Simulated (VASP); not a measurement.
Here is a VASP 6.6.1 calculation.

POSCAR

```
SiNi
1.0
    4.4646818038      0.0000000000      0.0000000000
    0.0000000000      4.4646818038      0.0000000000
    0.0000000000      0.0000000000      4.4646818038
Si Ni
4 4
Direct
    0.8467007008      0.8467007008      0.8467007008
    0.6532992992      0.1532992992      0.3467007008
    0.3467007008      0.6532992992      0.1532992992
    0.1532992992      0.3467007008      0.6532992992
    0.1487285300      0.1487285300      0.1487285300
    0.3512714700      0.8512714700      0.6487285300
    0.6487285300      0.3512714700      0.8512714700
    0.8512714700      0.6487285300      0.3512714700
```

Contents of INCAR.step1:

```
SYSTEM = SiNi
  PREC = Accurate
  ENCUT = 520
  ISMEAR = 0
  SIGMA = 0.1
  LREAL = .False.
  LASPH = .True.
  NELM = 100
  NBANDS = 38
  GGA = PE
  ALGO = Normal
  EDIFF = 1E-4
  LWAVE = .True.
  LCHARG = .False.
```

The input INCAR.step2:

```
SYSTEM = SiNi
  PREC = Accurate
  ENCUT = 520
  EDIFF = 1E-6
  ISMEAR = 0
  SIGMA = 0.1
  LREAL = .False.
  LASPH = .True.
  NELM = 100
  ALGO = Normal
  ISIF = 2
  LWAVE = .False.
  LCHARG = .False.
  METAGGA = R2SCAN
  LMIXTAU = .True.
  NBANDS = 38
  ISTART = 1
```

KPOINTS

```
Automatic mesh
0
Gamma
  4 4 4
  0 0 0
```

Potentials or basis: VASP PAW PBE potentials, release 64 (Si, Ni).

Run with:

```console
$ cat potpaw_PBE.64/Si/POTCAR potpaw_PBE.64/Ni/POTCAR > POTCAR
$ cp INCAR.step1 INCAR
$ mpirun -np 1 vasp_std > vasp.out
$ cp INCAR.step2 INCAR
$ mpirun -np 1 vasp_std > vasp.out
```

(1) Predict the band gap on the k mesh.

(2) Predict the largest force.

## Answers

(1) zero (bands 28 and 29 overlap by 1.34 eV).

(2) 0.014 eV/Å.

Caveat: the PAW data sets were made with another functional, which shifts forces and pressure a little.

Time and hardware: the r2SCAN single point behind this (8 atoms in its input) took 71 s of wall time on one MPI rank of Intel Xeon 6975P-C (Granite Rapids). The host was shared, so the time is rough.
